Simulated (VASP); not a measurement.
# Li8Nb8HO23 (a cell with a defect) (H_O) in VASP: single point with r2SCAN

Aim: the single point of Li8Nb8HO23 (a cell with a defect) (H_O) with r2SCAN.

Program: VASP 6.6.1. These are calculated values, not measurements. Logs are shortened: lines on timing, memory, paths and dates and some standing lists are left out, and cuts for length are marked.

## Step 1: The cell of the first run

The cell holds a defect, 40 atoms: a = 5.550 Å, b = 11.101 Å, c = 11.101 Å, α = 55.75°, β = 55.75°, γ = 55.75°.

## Step 2: Single point, r2SCAN, collinear spin

Contents of POSCAR:

```
Li8Nb8HO23
1.0
    2.5949501352      1.4981951591      4.6722232478
   -5.1899002704      2.9963903182      9.3444464955
    0.0000000000     -5.9927806363      9.3444464955
Li Nb O H
8 8 23 1
Direct
    0.7297355288      0.3464604087      0.3569739747
    0.2104129631      0.1235504953      0.1057739324
    0.7077172095      0.3586671615      0.8644151716
    0.2229810956      0.1108722205      0.6067611418
    0.7205832269      0.8611293752      0.3689650593
    0.2231864271      0.6091936305      0.1101291866
    0.7198055922      0.8566833027      0.8589544869
    0.2048220742      0.6155872673      0.6133585920
    0.9859349092      0.5022482960      0.5013614482
    0.5005480005      0.2509215726      0.2497540653
    0.9953711260      0.5066697958      1.0006979112
    0.4909614788      0.2524404765      0.7535080794
    0.9997938571      1.0027275939      0.5019326389
    0.4959079679      0.7698811837      0.2449845333
    1.0091718576      1.0039489708      0.9934265470
    0.5021771601      0.7498274788      0.7512966093
    0.2866119804      0.3256217004      0.4411740155
    0.6458037309      0.4399306855      0.1369362399
    0.8950365198      0.1379087472      0.3206330558
    0.3923293587      0.0694881375      0.3924135987
    0.7812993869      0.1887767176      0.0731605821
    0.1442424791      0.3826999405      0.1954283818
    0.2837578122      0.3212962946      0.9390366429
    0.6329977637      0.4480021440      0.6344545274
    0.8951803958      0.1423349325      0.8163552874
    0.3915721305      0.0679985456      0.8887086286
    0.7792199897      0.1905829330      0.5734953824
    0.1467491452      0.3900770518      0.6878295576
    0.2843894412      0.8197770855      0.4429845913
    0.6414004461      0.9464216727      0.1269965992
    0.8914404029      0.6375634993      0.3182158902
    0.7731992321      0.6820797960      0.0799174863
    0.1343473569      0.8828100193      0.1985885213
    0.2803588987      0.8192499172      0.9430960272
    0.6443591833      0.9421121712      0.6377164120
    0.8890788709      0.6404147505      0.8191199483
    0.3925106709      0.5688135097      0.8885205684
    0.7910039238      0.6895739323      0.5697938893
    0.1442821840      0.8849240398      0.6956811893
    0.3847796648      0.5734201796      0.3861009492
```

Contents of INCAR.step1:

```
  ALGO = Normal
  EDIFF = 1E-4
  ENCUT = 520
  GGA = PE
  ISMEAR = -1
  ISPIN = 2
  LASPH = T
  LCHARG = F
  LMAXMIX = 4
  LREAL = Auto
  LWAVE = T
  MAGMOM = 0 0 0 0 0 0 0 0 0.01 0.02 0.08 0.04 0.05 0.21 0.07 0.03 0 0 0 0 0 0 0 0 0 0 0 0 -0.01 -0.01 0 -0.01 -0.02 0 0.01 0 0 0 0 0
  NBANDS = 164
  NELM = 150
  NUPDOWN = 1.0
  PREC = Accurate
  SIGMA = 0.01
```

Contents of INCAR.step2:

```
  ALGO = Normal
  EDIFF = 1E-6
  ENCUT = 520
  ISIF = 2
  ISMEAR = -1
  ISPIN = 2
  ISTART = 1
  LASPH = T
  LCHARG = F
  LMAXMIX = 4
  LMIXTAU = T
  LORBIT = 11
  LREAL = Auto
  LWAVE = F
  MAGMOM = 0 0 0 0 0 0 0 0 0.01 0.02 0.08 0.04 0.05 0.21 0.07 0.03 0 0 0 0 0 0 0 0 0 0 0 0 -0.01 -0.01 0 -0.01 -0.02 0 0.01 0 0 0 0 0
  METAGGA = R2SCAN
  NBANDS = 164
  NELM = 150
  NUPDOWN = 1.0
  PREC = Accurate
  SIGMA = 0.01
```

Contents of KPOINTS:

```
Automatic mesh
0
Gamma
  1 1 1
  0.25 0.25 0.25
```

Potentials or basis: VASP PAW PBE potentials, release 64 (Li_sv, Nb_sv, O, H).

Command:

```console
> cat potpaw_PBE.64/Li_sv/POTCAR potpaw_PBE.64/Nb_sv/POTCAR potpaw_PBE.64/O/POTCAR potpaw_PBE.64/H/POTCAR > POTCAR
> cp INCAR.step1 INCAR
> mpirun -np 1 vasp_std > vasp.out
> cp INCAR.step2 INCAR
> mpirun -np 1 vasp_std > vasp.out
```

OUTCAR:

```text
EDIFF = 1E-6
   ENCUT = 520
   ISIF = 2
   ISMEAR = -1
   ISPIN = 2
   ISTART = 1
   LASPH = T
   LORBIT = 11
   LREAL = Auto
   METAGGA = R2SCAN
   NELM = 150
   NUPDOWN = 1.0
   PREC = Accurate

 ion  position               nearest neighbor table
   1  0.730  0.346  0.357-  22 2.06  27 2.09  19 2.15  17 2.19  18 2.27
   2  0.210  0.124  0.106-  23 2.00  19 2.05  30 2.11  21 2.25
   3  0.708  0.359  0.864-  37 2.04  21 2.09  28 2.17  23 2.22  25 2.27
   4  0.223  0.111  0.607-  25 2.07  35 2.08  17 2.11  20 2.23  27 2.28
   5  0.721  0.861  0.369-  38 2.03  33 2.03  20 2.03
   6  0.223  0.609  0.110-  31 2.05  34 2.07  18 2.08
   7  0.720  0.857  0.859-  26 2.08  39 2.08  32 2.16  36 2.24  34 2.27  35 2.28
   8  0.205  0.616  0.613-  36 2.01  29 2.07  24 2.08  38 2.21
   9  0.986  0.502  0.501-  24 1.86  31 1.88  17 1.90  38 2.10  28 2.14
  10  0.501  0.251  0.250-  22 1.87  21 1.90  20 1.90  18 2.10  17 2.16  19 2.17
  11  0.995  0.507  0.001-  36 1.90  18 1.91  23 1.98  32 2.02  37 2.13  22 2.15
  12  0.491  0.252  0.754-  28 1.88  26 1.91  27 1.93  23 2.07  24 2.15  25 2.17
  13  1.000  0.003  0.502-  19 1.89  35 1.90  29 1.94  27 2.09  39 2.14  20 2.14
  14  0.496  0.770  0.245-  33 1.86  32 1.96  30 1.98  29 2.06  31 2.16
  15  0.009  0.004  0.993-  25 1.88  34 1.91  30 1.94  26 2.09  21 2.11  33 2.18
  16  0.502  0.750  0.751-  39 1.89  37 1.90  38 1.94  34 2.11  36 2.12  35 2.12
  17  0.287  0.326  0.441-   9 1.90   4 2.11  10 2.16   1 2.19
[... 7 lines left out ...]
  25  0.895  0.142  0.816-  15 1.88   4 2.07  12 2.17   3 2.27
  26  0.392  0.068  0.889-  12 1.91   7 2.08  15 2.09
  27  0.779  0.191  0.573-  12 1.93   1 2.09  13 2.09   4 2.28
  28  0.147  0.390  0.688-  12 1.88   9 2.14   3 2.17
  29  0.284  0.820  0.443-  13 1.94  14 2.06   8 2.07
  30  0.641  0.946  0.127-  15 1.94  14 1.98   2 2.11
  31  0.891  0.638  0.318-   9 1.88   6 2.05  14 2.16
  32  0.773  0.682  0.080-  14 1.96  11 2.02   7 2.16
  33  0.134  0.883  0.199-  14 1.86   5 2.03  15 2.18
  34  0.280  0.819  0.943-  15 1.91   6 2.07  16 2.11   7 2.27
  35  0.644  0.942  0.638-  13 1.90   4 2.08  16 2.12   7 2.28
  36  0.889  0.640  0.819-  11 1.90   8 2.01  16 2.12   7 2.24
  37  0.393  0.569  0.889-  16 1.90   3 2.04  11 2.13
  38  0.791  0.690  0.570-  16 1.94   5 2.03   9 2.10   8 2.21
  39  0.144  0.885  0.696-  16 1.89   7 2.08  13 2.14
  40  0.385  0.573  0.386-

  LATTYP: Found a base centered monoclinic cell.
 ALAT       =    15.1977748150
 B/A-ratio  =     0.6829815988
 C/A-ratio  =     0.3652177897
 COS(beta)  =    -0.0918250334

  Lattice vectors:

 A1 = (   7.7848504056,  -1.4981951591,  -4.6722232477)
 A2 = (   2.5949501352,   7.4909757954,  -4.6722232477)
 A3 = (   2.5949501352,   1.4981951591,   4.6722232478)

Analysis of symmetry for initial positions (statically):
=====================================================================
 Subroutine PRICEL returns:
[... 234 lines left out ...]

  energy without entropy =     -466.90751840  energy(sigma->0) =     -466.90751840

 E-fermi :   3.2686     XC(G=0): -11.2581

 val. band max:        6.2971275378   @ k =   0.2500   0.2500   0.2500
 cond. band min:       6.7600903806   @ k =   0.2500   0.2500   0.2500
 fundamental gap:      0.4629628429
 Fermi energy:         6.5543806128

 spin component 1

 k-point     1 :       0.2500    0.2500    0.2500
  band No.  band energies     occupation
      1     -53.1119      1.00000
      2     -53.0929      1.00000
      3     -53.0856      1.00000
      4     -53.0813      1.00000
      5     -53.0383      1.00000
      6     -53.0284      1.00000
[... 137 lines left out ...]
    144       7.5935      0.00000
    145       7.6790      0.00000
 Fermi energy:         3.2685647694

 spin component 2

 k-point     1 :       0.2500    0.2500    0.2500
  band No.  band energies     occupation
      1     -53.0589      1.00000
      2     -53.0522      1.00000
      3     -53.0441      1.00000
      4     -52.9978      1.00000
      5     -52.9738      1.00000
      6     -52.9464      1.00000
[... 137 lines left out ...]
    144       7.7868      0.00000
    145       7.8272      0.00000
 [bands above 145 left out]

------------------------ aborting loop because EDIFF is reached ----------------------------------------

  FORCE on cell =-STRESS in cart. coord.  units (eV):
  Direction    XX          YY          ZZ          XY          YZ          ZX
  --------------------------------------------------------------------------------------
  -------------------------------------------------------------------------------------
  Total      -11.6363968    -10.3979972    -12.0293481     -1.6149161      1.0904214      1.6802226
  in kB      -42.7658266    -38.2144881    -44.2099925     -5.9351037      4.0074926      6.1751168
  external PRESSURE =     -41.7301024 kB  Pullay stress =       0.0000000 kB

 VOLUME and BASIS-vectors are now :
 -----------------------------------------------------------------------------
  energy-cutoff  :      520.00
  volume of cell :      435.95
      direct lattice vectors                 reciprocal lattice vectors
     2.594950135  1.498195159  4.672223248     0.192681930  0.111244964  0.071343623
    -5.189900270  2.996390318  9.344446495    -0.096340965  0.055622482  0.035671811
     0.000000000 -5.992780636  9.344446495    -0.000000000 -0.111244964  0.035671811

 POSITION                                       TOTAL-FORCE (eV/Angst)
 -----------------------------------------------------------------------------------
      0.09553     -0.00785      9.98269         0.023823      0.029097     -0.053465
     -0.09520      0.05157      3.12601         0.031265     -0.014122     -0.046311
     -0.02496     -3.04525     14.73564         0.008833      0.009128      0.016941
      0.00321     -2.96990      7.74770         0.011282     -0.037159      0.005166
     -2.59930      1.44873     14.86128         0.011941      0.033346     -0.034828
     -2.58250      1.49978      7.76445        -0.034713     -0.028482     -0.016978
[... 32 lines left out ...]
     -4.21826     -1.30132     15.44400         0.086072      0.052963      0.024785
     -1.97751     -0.01915     10.76397        -0.013736     -0.016775     -0.025529
 -----------------------------------------------------------------------------------
    total drift:                                0.009985     -0.034018     -0.036638

  FREE ENERGIE OF THE ION-ELECTRON SYSTEM (eV)
  ---------------------------------------------------
  free  energy   TOTEN  =      -466.9075184017 eV

  energy  without entropy=     -466.9075184017  energy(sigma->0) =     -466.90751840

 total charge

# of ion       s       p       d       tot
------------------------------------------
    1        2.009   0.014   0.000   2.023
    2        2.010   0.015   0.000   2.025
    3        2.009   0.014   0.000   2.022
    4        2.009   0.014   0.000   2.022
    5        2.010   0.015   0.000   2.025
    6        2.009   0.014   0.000   2.023
[... 32 lines left out ...]
   39        1.575   3.521   0.000   5.095
   40        0.564   0.003   0.000   0.567
--------------------------------------------------
tot         70.443 130.077  16.144 216.664

 magnetization (x)

# of ion       s       p       d       tot
------------------------------------------
    1        0.000   0.000   0.000   0.000
    2       -0.000   0.000   0.000  -0.000
    3       -0.000   0.000   0.000  -0.000
    4        0.000   0.000   0.000   0.000
    5       -0.000   0.000   0.000  -0.000
    6        0.000   0.000   0.000   0.000
[... 32 lines left out ...]
   39        0.000  -0.001   0.000  -0.001
   40       -0.001   0.001   0.000  -0.001
--------------------------------------------------
tot          0.007  -0.075   0.874   0.807
```

Run time: 79 min. Hardware: 1 thread of AMD EPYC 7R13 (Zen 3), shared host; peak memory 1 GiB.

Results:

```yaml
Free_energy: -466.9075 eV
Largest_force: 0.281 eV/Å
Net_moment: 1.00 μB per cell
Site_moments: Li +0.00, -0.00; Nb +0.03, +0.04, +0.13, +0.06, +0.09, +0.37, +0.12, +0.05; O -0.00, +0.00, -0.01, -0.02, +0.01; H -0.00 μB
Valence_electrons_inside_the_program's_atomic_spheres: Li 2.02; Nb 10.39, 10.35, 10.32, 10.33, 10.38; O 5.09, 5.10; H 0.57
```

Forces in eV/Å, atoms in the order of the input:
```
Li   0.024  0.029 -0.053
Li   0.031 -0.014 -0.046
Li   0.009  0.009  0.017
Li   0.011 -0.037  0.005
Li   0.012  0.033 -0.035
Li  -0.035 -0.028 -0.017
Li   0.028 -0.051 -0.020
Li  -0.037  0.030 -0.020
Nb  -0.042  0.002 -0.135
Nb   0.024  0.045 -0.077
Nb  -0.167 -0.021  0.035
Nb   0.026 -0.020 -0.080
Nb   0.103 -0.017 -0.151
Nb  -0.063  0.005 -0.069
Nb  -0.027 -0.161 -0.131
Nb  -0.004 -0.030 -0.050
O   -0.088  0.016 -0.003
O    0.074  0.027  0.012
O   -0.007 -0.115  0.052
O   -0.096  0.056  0.041
O   -0.042 -0.071  0.042
O    0.112  0.036  0.044
O   -0.041  0.067  0.002
O    0.090  0.058  0.055
O   -0.008 -0.085  0.028
O   -0.100  0.077  0.037
O   -0.025 -0.073  0.048
O    0.088  0.011  0.039
O   -0.217 -0.016  0.178
O    0.075  0.163  0.124
O    0.073 -0.148  0.108
O    0.206  0.111 -0.139
O    0.030  0.069  0.025
O   -0.063  0.077  0.019
O    0.059  0.043  0.044
O   -0.001 -0.105  0.016
O   -0.075  0.074  0.044
O   -0.010 -0.079  0.012
O    0.086  0.053  0.025
H   -0.014 -0.017 -0.026
```

Caveat: the k points lie up to 1.47 Å⁻¹ apart; the cutoff is under 1.25 times the usual one of these potentials, so pressure, stress and relaxed cells hold a basis-set (Pulay) error; the PAW data sets were made with another functional, which shifts forces and pressure a little; the total moment is fixed, so each spin has its own Fermi level.
